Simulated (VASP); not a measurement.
## H22C11O5: single point with PBE+D3(BJ)

H22C11O5:

```
C H O
1.0
     7.61051    0.00000    0.00000
     0.00000    7.61051    0.00000
     0.00000    0.00000    7.61051
C H O
11 22 5
Direct
  0.86592 0.50683 0.73123
  0.81724 0.40786 0.58968
  0.35709 0.33877 0.88800
  0.31513 0.25268 0.73042
  0.15025 0.98635 0.25637
  0.10348 0.84756 0.15594
  0.40892 0.61989 0.18062
  0.72155 0.31442 0.18804
  0.59522 0.91387 0.53129
  0.26662 0.71785 0.68542
  0.73786 0.94399 0.98113
  0.82578 0.61853 0.79264
  0.97079 0.44318 0.80452
  0.71345 0.44695 0.50024
  0.87450 0.28036 0.55983
  0.48846 0.35141 0.93798
  0.24391 0.40120 0.97305
  0.41382 0.17849 0.66735
  0.17670 0.24734 0.67204
  0.18032 0.10531 0.16000
  0.18528 0.98954 0.40460
  0.09285 0.88608 0.00788
  0.06031 0.71276 0.20030
  0.29980 0.64728 0.08325
  0.53617 0.68152 0.14509
  0.60068 0.23820 0.20847
  0.86189 0.26801 0.22284
  0.56745 0.88171 0.66449
  0.52996 0.83624 0.43703
  0.32224 0.64231 0.56494
  0.31910 0.70396 0.82336
  0.69736 0.88311 0.11805
  0.79155 0.83423 0.88058
  0.36388 0.56358 0.32953
  0.71330 0.46366 0.13048
  0.69422 0.02140 0.47617
  0.16330 0.84231 0.66860
  0.77038 0.09805 0.93560
```

```json
{"Program": "VASP 6.6.1", "Task": "single point", "Functional": "PBE", "Dispersion": "D3(BJ)", "Potentials or basis": "VASP PAW PBE potentials, release 64 (C, H, O)", "Cutoff": "520 eV", "k mesh": "1 × 1 × 1", "Occupations": "fermi-dirac, width 0.02 eV", "Spin": "no spin polarisation", "Dipole correction": "no", "Further INCAR settings": "LREAL = Auto; ALGO = Normal; EDIFF = 1e-06; NBANDS = 73"}
```

```json
{
 "Pressure": "-2.3 GPa",
 "Largest force": "5.243 eV/Å",
 "Band gap on the k mesh": "2.74 eV",
 "Dispersion energy per atom": "-0.046 eV"
}
```

Forces in eV/Å, atoms in the order of the input:
```
C    1.430 -4.557 -2.163
C   -0.196  1.668  1.197
C   -3.281 -0.719 -1.758
C   -1.296  1.779  2.917
C    1.166  1.023 -0.849
C   -0.807  0.446 -1.039
C   -1.855  0.696  1.890
C    1.944  0.340  0.010
C   -0.425 -0.881 -0.681
C   -0.069  1.506 -0.299
C    2.485 -0.389 -1.280
H   -1.451  2.562  0.522
H    0.253  0.041  0.399
H   -0.282  0.219 -0.089
H    0.239  0.042  0.212
H    0.485 -0.171  0.086
H    1.621 -0.790 -1.367
H    0.949 -0.362 -0.849
H    1.411  0.043  0.822
H   -0.276 -1.175  2.122
H   -0.782 -0.091 -1.823
H   -0.016 -1.052  1.674
H    0.398  1.044 -0.207
H    0.710 -0.624  0.027
H   -0.035 -0.380  0.435
H    0.047 -0.532  0.227
H   -1.478 -0.384  0.030
H   -0.008  0.059  1.845
H   -1.302 -1.380 -1.074
H   -0.543  0.294  1.280
H    0.113 -0.795 -0.446
H    0.044  1.405 -1.302
H   -1.156  1.189  1.304
O    1.253  0.350 -2.271
O   -0.170  0.386 -0.367
O    1.846  2.159 -0.204
O    0.360 -0.984 -0.260
O   -1.327 -1.982  1.332
```

Stress tensor (GPa, compression positive):
```
-0.91 -0.37  0.51
-0.37 -1.05  0.33
 0.51  0.33 -4.93
```

Levels at points of the mesh, in eV from the valence-band top:
```tsv
k point	band 46	band 47	band 48	band 49	band 50	band 51
(0.00, 0.00, 0.00)	-0.21	-0.04	0.00	2.74	3.13	3.28
```

Run time: 2.1 min on 1 thread of Intel(R) Xeon(R) Processor (Emerald Rapids), with other jobs on the host, peak memory 0.46 GiB.

Caveat: the k points lie up to 0.83 Å⁻¹ apart.
